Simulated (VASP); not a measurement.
**BSbH2: single point with r2SCAN**

The system is BSbH2, a slab with vacuum.

```
B Sb H
1.0
     3.73163    0.00000    0.00000
    -1.86582    3.23169    0.00000
     0.00000    0.00000   32.00000
B Sb H
1 1 2
Direct
  0.33333 0.66667 0.50961
  0.66667 0.33333 0.48974
  0.33333 0.66667 0.54733
  0.66667 0.33333 0.43612
```

| Quantity | Value |
| --- | --- |
| Program | VASP 6.6.1 |
| Task | single point |
| Functional | r2SCAN |
| Potentials or basis | VASP PAW PBE potentials, release 64 (B, Sb, H) |
| Cutoff | 460 eV |
| k mesh | 9 × 9 × 1 |
| Occupations | gaussian, width 0.02 eV |
| Spin | no spin polarisation |
| Dipole correction | yes |
| Further INCAR settings | ALGO = Normal; EDIFF = 1e-06; NBANDS = 13 |

- Largest force: 0.111 eV/Å
- Band gap on the k mesh: 2.94 eV, direct
- Ionisation potential of the upper face: 5.07 eV

Forces on the atoms (eV/Å):
```
B    0.000  0.000  0.101
Sb   0.000  0.000 -0.060
H    0.000  0.000 -0.111
H    0.000  0.000  0.071
```

Levels at points of the mesh, in eV from the valence-band top:
```
           k point  band 1  band 2  band 3  band 4  band 5  band 6  band 7  band 8  band 9  band 10
(0.00, 0.00, 0.00)  -12.36   -6.77   -2.71    0.00    0.00    2.94    4.33    4.86    4.97     4.97
```

It took 5 min on 1 thread of Intel(R) Xeon(R) 6975P-C (Granite Rapids) (shared host), peak memory 0.5 GiB.

Caveat: the PAW data sets were made with another functional, which shifts forces and pressure a little; spin-orbit coupling is left out, which moves the levels of the heavy elements.
